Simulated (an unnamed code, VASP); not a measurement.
# Two plane-wave programs on BaTiO3

```
CELL_PARAMETERS angstrom
3.97275 0.00000 0.00000
0.00000 3.97275 0.00000
0.00000 0.00000 4.11141
ATOMIC_POSITIONS crystal
Ba 0.50000 0.50000 0.58497
Ti 0.00000 0.00000 0.10308
O 0.00000 0.50000 0.06296
O 0.50000 0.00000 0.06296
O 0.00000 0.00000 0.54603
```

Alike in both runs: task single point; functional r2SCAN; k mesh 8 × 8 × 8; occupations gaussian, width 0.02 eV; no spin polarisation.

|  | VASP | unnamed code |
| --- | --- | --- |
| version | VASP 6.6.1 | unnamed code |
| potentials or method | VASP PAW PBE potentials, release 64 (Ba_sv, Ti_sv, O) | scalar-relativistic, plane waves, PAW |
| plane-wave cutoff (eV) | 660 | 500 |
| valence electrons in the cell | 40 | 40 |

```tsv
	VASP	unnamed code	unnamed code less VASP
gap on the k mesh at the Fermi level (eV)	2.21	2.23	+0.017
least direct gap on the mesh (eV)	2.71	2.70	-0.012
pressure (GPa)	1.7	0.0	-1.74
traceless stress, the component that is largest in VASP (GPa)	0.14	0.05	-0.088
rms of the force components (eV/Å)	0.061	0.002	-0.0591
```

VASP's potentials were made for PBE, not for r2SCAN. Atom by atom the forces differ by 0.059 eV/Å (rms over components). The functional is the same, so the differences come from potentials, cutoffs and numerics.

Neither program's run includes spin-orbit coupling.

Run times:

- unnamed code: 49 s of wall time on 1 thread of an Arm Neoverse V2, started by `dft run input.yaml --threads 1 --pin off --max-ram 2560MiB --backend cpu --events-out ev --progress --plain --runs-dir out`.

Each run was timed once on a shared host, so it is rough. A run may also have computed things that aren't shown. The unnamed code was a development build. These times show the scale of the cost.
